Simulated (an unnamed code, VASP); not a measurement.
ZrO2 in VASP and in the unnamed code

File INCAR:

```
PREC     = Accurate       # precision mode
ENCUT    = 600            # plane-wave cutoff, eV
EDIFF    = 1E-6           # SCF threshold, eV
ISMEAR   = 0              # smearing method
SIGMA    = 0.01           # smearing width, eV
LREAL    = False          # projectors in reciprocal space
LASPH    = True           # aspherical terms in the spheres
NELM     = 120            # most SCF steps
ALGO     = Normal         # electronic algorithm
ISIF     = 2              # what is computed and relaxed
LWAVE    = False          # write WAVECAR
LCHARG   = False          # write CHGCAR
GGA      = PE             # functional
NBANDS   = 19             # bands
GGA_COMPAT= False
```

The input KPOINTS:

```
regular mesh
0
Gamma
  8 8 8
```

The input POSCAR:

```
ZrO2
1.0
    0.0000000000      2.5748384134      2.5748384134
    2.5748384134      0.0000000000      2.5748384134
    2.5748384134      2.5748384134      0.0000000000
Zr O
1 2
Direct
    0.0000000000      0.0000000000      0.0000000000
    0.2500000000      0.2500000000      0.2500000000
    0.7500000000      0.7500000000      0.7500000000
```

Input for the unnamed code:

```yaml
crystal:
  lattice:
    - [0.0, 2.5748384134, 2.5748384134]
    - [2.5748384134, 0.0, 2.5748384134]
    - [2.5748384134, 2.5748384134, 0.0]
  atoms:
    - { symbol: Zr, position: [0.0, 0.0, 0.0] }
    - { symbol: O, position: [0.25, 0.25, 0.25] }
    - { symbol: O, position: [0.75, 0.75, 0.75] }
basis:
  ecutwfc: 420
kpoints:
  mp_grid: { grid: [8, 8, 8] }
hamiltonian:
  xc: pbe
scf:
  occupations: { method: fixed }
output:
  forces: true
  stress: true
  eigenvalues: true
```

Alike in both runs: task single point; functional PBE; k mesh 8 × 8 × 8; no spin polarisation.

```csv
,VASP,unnamed code
version,VASP 6.6.1,unnamed code
potentials or method,"VASP PAW PBE potentials, release 64 (Zr_sv, O)","scalar-relativistic, plane waves, PAW"
plane-wave cutoff (eV),600,420
occupations,"gaussian, width 0.01 eV",fixed
valence electrons in the cell,24,24
```

```csv
,VASP,unnamed code,unnamed code less VASP
gap on the k mesh at the Fermi level (eV),3.26,3.26,+0.007
least direct gap on the mesh (eV),3.67,3.68,+0.006
pressure (GPa),-4.4,-4.5,-0.06
```

How long it took:

|  | VASP | unnamed code |
| --- | --- | --- |
| wall time | not given | 0.65 s |
| run on | 1 core | 1 thread |
| processor | Intel Xeon 8259CL | Intel Xeon 6975P-C (Granite Rapids) |
| launch command | `mpirun -np 1 vasp_std > vasp.out` | `dft run input.yaml --threads 1 --pin off --max-ram 3072MiB --backend cpu --events-out ev --progress --plain --runs-dir out` |

Each run was timed once on a shared host, so it is rough. A run may also have computed things that aren't shown. The unnamed code was a development build.
